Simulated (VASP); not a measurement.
Write the native input for VASP 6.6.1 that does the following.

```yaml
Task: single point
Functional: PBE
Potentials_or_basis: VASP PAW PBE potentials, release 64 (Mn_sv, O)
Cutoff: 700 eV
k_mesh: 2 × 2 × 2
Occupations: fermi-dirac, width 0.051704 eV
Spin: collinear spin, ferromagnetic start
Starting_moments: "[4.42, 0.24] μB"
Hubbard_terms: Mn d U = 7.9 eV
Dipole_correction: no
Further_INCAR_settings: ALGO = Normal; EDIFF = 1e-06; NBANDS = 22
```

The structure of MnO lies in POSCAR:

```
MnO
1.0
    0.0000000000      2.2386359976      2.2386359976
    2.2386359976      0.0000000000      2.2386359976
    2.2386359976      2.2386359976      0.0000000000
Mn O
1 1
Direct
    0.0000000000      0.0000000000      0.0000000000
    0.5000000000      0.5000000000      0.5000000000
```

One way to write it, as run:

INCAR

```
PREC = Accurate
ENCUT = 700
EDIFF = 1E-6
ISMEAR = -1
SIGMA = 0.051703999572871064
LREAL = False
LASPH = True
NELM = 200
ALGO = Normal
ISIF = 2
LWAVE = False
LCHARG = True
ISPIN = 2
MAGMOM = 4.42 0.24
LORBIT = 11
LMAXMIX = 4
LDAU = True
LDAUTYPE = 2
LDAUL = 2 -1
LDAUU = 7.9 0
LDAUJ = 0 0
LDAUPRINT = 1
GGA = PE
LELF = True
LVHAR = True
NBANDS = 22
GGA_COMPAT = False
```

KPOINTS

```
regular mesh
0
Gamma
  2 2 2
```

Potentials or basis: VASP PAW PBE potentials, release 64 (Mn_sv, O).

Command:

```sh
$ cat potpaw_PBE.64/Mn_sv/POTCAR potpaw_PBE.64/O/POTCAR > POTCAR
$ mpirun -np 1 vasp_std > vasp.out
```

Results of the run:

```yaml
Pressure: 7.9 GPa
Band_gap_on_the_k_mesh: 0.81 eV (least direct gap 2.35 eV)
Net_moment: 5.00 μB per cell
Site_moments: Mn +4.70; O +0.14 μB
Valence_electrons_inside_the_program's_atomic_spheres: Mn 12.99; O 5.07
```

Caveat: the k points lie up to 1.22 Å⁻¹ apart, too coarse for converged energies, forces and pressures; a cell with one magnetic atom can't hold antiferromagnetic order, which such compounds often take.

Run time: 12 s on 1 thread of Intel(R) Xeon(R) Platinum 8259CL CPU @ 2.50GHz (Skylake/Cascade Lake), with other jobs on the host, peak memory 0.16 GiB.
